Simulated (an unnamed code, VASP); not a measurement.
One calculation of HO, two programs

```
H O
1.0
     4.06000    0.00000    0.00000
     0.00000    4.06000    0.00000
     0.00000    0.00000    8.00000
H O
8 8
Direct
  0.93145 0.30903 0.13131
  0.19097 0.43145 0.38131
  0.06855 0.69097 0.63131
  0.80903 0.56855 0.88131
  0.43145 0.19097 0.61869
  0.69097 0.06855 0.36869
  0.56855 0.80903 0.11869
  0.30903 0.93145 0.86869
  0.05302 0.18909 0.22237
  0.31091 0.55302 0.47237
  0.94698 0.81091 0.72237
  0.68909 0.44698 0.97237
  0.55302 0.31091 0.52763
  0.81091 0.94698 0.27763
  0.44698 0.68909 0.02763
  0.18909 0.05302 0.77763
```

Alike in both runs: task electric field gradients; functional r2SCAN; k mesh 8 × 8 × 4; occupations fermi-dirac, width 0.05 eV; no spin polarisation.

|  | VASP | unnamed code |
| --- | --- | --- |
| version | VASP 6.6.1 | unnamed code |
| potentials or method | VASP PAW PBE potentials, release 64 (H_h, O_h) | plane-wave PAW, scalar-relativistic |
| plane-wave cutoff (eV) | 910 | 500 |
| valence electrons in the cell | 56 | 56 |

```csv
,VASP,unnamed code,unnamed code less VASP
gap on the k mesh at the Fermi level (eV),5.29,5.30,+0.015
rms of the force components (eV/Å),0.225,0.255,+0.0300
size of Vzz on the site where it differs most (V/Å²),287.2,279.8,-7.36
```

VASP's potentials were made for PBE, not for r2SCAN. Atom by atom the forces differ by 0.039 eV/Å (rms over components).

Noted on VASP's run: the cutoff is under 1.25 times that of the potentials, so the pressure is a little rough.

Run times:

- unnamed code: 54 s of wall time on 1 thread of an Arm Neoverse V2, started by `dft run input.yaml --threads 1 --pin off --max-ram 2560MiB --backend cpu --events-out ev --progress --plain --runs-dir out`.

Each time is that of a single run on a shared host, so it is rough. A run may also have computed things that aren't shown. The unnamed code was a development build.
